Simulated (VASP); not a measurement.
# CdF2 in VASP: single point with PBE

Aim: the single point of CdF2 with PBE.

Everything below comes from runs of VASP 6.6.1. Logs are shortened: lines on timing, memory, paths and dates and some standing lists are left out, and cuts for length are marked.

## 1. The cell of the first run

The cell holds a slab with vacuum, 3 atoms: a = 3.504 Å, b = 3.504 Å, c = 28.255 Å, α = 90.00°, β = 90.00°, γ = 120.00°.

## 2. Single point, PBE

The input, INCAR:

```
SYSTEM = CdF2
  PREC = Accurate
  ENCUT = 520
  EDIFF = 1E-6
  ISMEAR = 0
  SIGMA = 0.01
  LREAL = .False.
  LASPH = .True.
  NELM = 120
  ALGO = Normal
  ISIF = 2
  LWAVE = .False.
  LCHARG = .False.
  LDIPOL = .True.
  IDIPOL = 3
  DIPOL = 0.5 0.5 0.319
  GGA = PE
  NBANDS = 24
  GGA_COMPAT = .False.
  NELMDL = -8
```

The input, KPOINTS:

```
Automatic mesh
0
Gamma
  12 12 1
  0 0 0
```

The input, POSCAR:

```
CdF2
1.0
    3.5041968563      0.0000000000      0.0000000000
   -1.7520984281      3.0347234974      0.0000000000
    0.0000000000      0.0000000000     28.2548392816
Cd F
1 2
Direct
    0.0000000000      0.0000000000      0.3185295061
    0.3333333333      0.6666666667      0.3531644686
    0.6666666667      0.3333333333      0.2838945435
```

Potentials or basis: VASP PAW PBE potentials, release 64 (Cd_sv_GW, F).

On the command line:

```sh
cat potpaw_PBE.64/Cd_sv_GW/POTCAR potpaw_PBE.64/F/POTCAR > POTCAR
mpirun -np 1 vasp_std > vasp.out
```

OUTCAR:

```text
SYSTEM = CdF2
   PREC = Accurate
   ENCUT = 520
   EDIFF = 1E-6
   ISMEAR = 0
   LREAL = .False.
   LASPH = .True.
   NELM = 120
   ISIF = 2
   GGA = PE
   NELMDL = -8

 ion  position               nearest neighbor table
   1  0.000  0.000  0.319-   2 2.25   2 2.25   2 2.25   3 2.25   3 2.25   3 2.25
   2  0.333  0.667  0.353-   1 2.25   1 2.25   1 2.25
   3  0.667  0.333  0.284-   1 2.25   1 2.25   1 2.25

  LATTYP: Found a hexagonal cell.
 ALAT       =     3.5041968563
 C/A-ratio  =     8.0631426944

  Lattice vectors:

 A1 = (   3.5041968563,   0.0000000000,   0.0000000000)
 A2 = (  -1.7520984281,   3.0347234974,   0.0000000000)
 A3 = (   0.0000000000,   0.0000000000,  28.2548392816)

Analysis of symmetry for initial positions (statically):
=====================================================================
 Subroutine PRICEL returns:
 Original cell was already a primitive cell.

 Routine SETGRP: Setting up the symmetry group for a
 hexagonal supercell.

 Subroutine GETGRP returns: Found 12 space group operations
 (whereof  6 operations were pure point group operations)
 out of a pool of 24 trial point group operations.

The static configuration has the point symmetry C_3v.
 The point group associated with its full space group is D_3d.

Analysis of symmetry for dynamics (positions and initial velocities):
=====================================================================
 Subroutine PRICEL returns:
 Original cell was already a primitive cell.

 Routine SETGRP: Setting up the symmetry group for a
 hexagonal supercell.

 Subroutine GETGRP returns: Found 12 space group operations
 (whereof  6 operations were pure point group operations)
 out of a pool of 24 trial point group operations.

The dynamic configuration has the point symmetry C_3v.
 The point group associated with its full space group is D_3d.

 Subroutine INISYM returns: Found 12 space group operations
 (whereof  6 operations are pure point group operations),
 and found     1 'primitive' translations

----------------------------------------------------------------------------------------

                                     Primitive cell

  volume of cell :     300.4695

  direct lattice vectors                    reciprocal lattice vectors
     3.504196856  0.000000000  0.000000000     0.285372096  0.164759656  0.000000000
    -1.752098428  3.034723497  0.000000000     0.000000000  0.329519312  0.000000000
     0.000000000  0.000000000 28.254839282     0.000000000  0.000000000  0.035392167

  length of vectors
     3.504196856  3.504196856 28.254839282     0.329519312  0.329519312  0.035392167

[... 84 lines left out ...]
   POTIM  = 0.5000    time-step for ionic-motion
   TEBEG  =    0.0;   TEEND  =   0.0 temperature during run
   PSTRESS=    0.0 pullay stress
   NELECT =      34.0000    total number of electrons
   NUPDOWN=      -1.0000    fix difference up-down
   EMIN   =  10.00;   EMAX   =-10.00  energy-range for DOS
   EFERMI =   0.00;   METHOD = LEGACY
   ISMEAR =     0;   SIGMA  =   0.01  broadening in eV -4-tet -1-fermi 0-gaus
   EFERMI_NEDOS =   21; number of points for ismear=-14 and -15
   IALGO  =     38    algorithm
   IMIX   =      4    mixing-type and parameters
     AMIX     =   0.40;   BMIX     =  1.00
     AMIX_MAG =   1.60;   BMIX_MAG =  1.00
  volume/ion in A,a.u.               =     100.16       675.89
  Fermi-wavevector in a.u.,A,eV,Ry     =   0.791834  1.496350  8.530874  0.627002
  Thomas-Fermi vector in A             =   1.897453
   LORBIT       =      0    0 simple, 1 ext, 2 COOP (PROOUT), +10 PAW based schemes
   GGA     = PE    functional components
   LHFCALC =     F    Hartree Fock is set to
   AEXX    =    0.0000 exact exchange contribution
   IVDW    =     0    specifies the selected vdW correction
   LEPSILON=     F    determine dielectric tensor
   LRPA    =     F    only Hartree local field effects (RPA)
 non-spin polarized calculation
 Gauss-broadening in eV      SIGMA  =   0.01
  energy-cutoff  :      520.00
  volume of cell :      300.47
 maximum number of plane-waves:      8205
 NGX is ok and might be reduce to    28
   NGX = 13   NGY = 13   NGZ =105

 dipolmoment           0.000000      0.000000      0.000003 electrons x Angstroem

 number of electron      34.0000003 magnetization

 dipolmoment           0.000000      0.000000     -0.000006 electrons x Angstroem

 Free energy of the ion-electron system (eV)
  ---------------------------------------------------
  ext. energy  EPLUGINS =         0.00000000
  ---------------------------------------------------
  free energy    TOTEN  =       -10.75795567 eV

  energy without entropy =      -10.75795567  energy(sigma->0) =      -10.75795567

 E-fermi :  -7.1834     XC(G=0):  -1.7800

 val. band max:       -7.4594165283   @ k =   0.0000   0.0000   0.0000
 cond. band min:      -3.5336546230   @ k =   0.0000   0.0000   0.0000
 fundamental gap:      3.9257619053
 Fermi energy:        -7.1834151194

 k-point     1 :       0.0000    0.0000    0.0000
  band No.  band energies     occupation
      1    -105.9530      2.00000
      2     -67.1117      2.00000
      3     -67.0321      2.00000
      4     -67.0321      2.00000
      5     -27.8713      2.00000
      6     -27.3581      2.00000
[... 502 lines left out ...]
     23       5.7999      0.00000
     24       5.9989      0.00000

------------------------ aborting loop because EDIFF is reached ----------------------------------------

 vacuum level on the upper side and lower side of the slab       (xc-potential included)        -0.157        -0.158

  FORCE on cell =-STRESS in cart. coord.  units (eV):
  Direction    XX          YY          ZZ          XY          YZ          ZX
  --------------------------------------------------------------------------------------
  -------------------------------------------------------------------------------------
  Total        0.8640628      0.8640628      0.1098012      0.0000000      0.0000000      0.0000000
  in kB        4.6073947      4.6073947      0.5854870      0.0000000      0.0000000      0.0000000
  external PRESSURE =       3.2667588 kB  Pullay stress =       0.0000000 kB

 VOLUME and BASIS-vectors are now :
 -----------------------------------------------------------------------------
  energy-cutoff  :      520.00
  volume of cell :      300.47
      direct lattice vectors                 reciprocal lattice vectors
     3.504196856  0.000000000  0.000000000     0.285372096  0.164759656  0.000000000
    -1.752098428  3.034723497  0.000000000     0.000000000  0.329519312  0.000000000
     0.000000000  0.000000000 28.254839282     0.000000000  0.000000000  0.035392167

 POSITION                                       TOTAL-FORCE (eV/Angst)
 -----------------------------------------------------------------------------------
      0.00000      0.00000      9.00000         0.000000      0.000000     -0.000000
     -0.00000      2.02315      9.97861        -0.000000      0.000000      0.299931
      1.75210      1.01157      8.02139         0.000000     -0.000000     -0.299931
 -----------------------------------------------------------------------------------
    total drift:                                0.000000      0.000000     -0.000879

  FREE ENERGIE OF THE ION-ELECTRON SYSTEM (eV)
  ---------------------------------------------------
  free  energy   TOTEN  =       -10.7579556690 eV

  energy  without entropy=      -10.7579556690  energy(sigma->0) =      -10.75795567

 vacuum level on the upper side and lower side of the slab         1.048         1.047
```

Wall time 3.9 min (1 thread of Intel Xeon Platinum 8259CL at 2.50GHz (Skylake/Cascade Lake), shared host); peak memory 0.5 GiB.

What came out:

```
Free energy            : -10.7580 eV
Largest force          : 0.300 eV/Å
Band gap on the k mesh : 3.93 eV
```

Forces on the atoms (eV/Å):
```
Cd   0.000  0.000  0.000
F    0.000  0.000  0.300
F    0.000  0.000 -0.300
```

Levels at points of the mesh, in eV from the valence-band top:
```
           k point  band 15  band 16  band 17  band 18  band 19  band 20
(0.00, 0.00, 0.00)    -0.98     0.00     0.00     3.93     7.22     8.54
(0.50, 0.00, 0.00)    -1.17    -0.38    -0.03     7.63     9.42    10.49
```
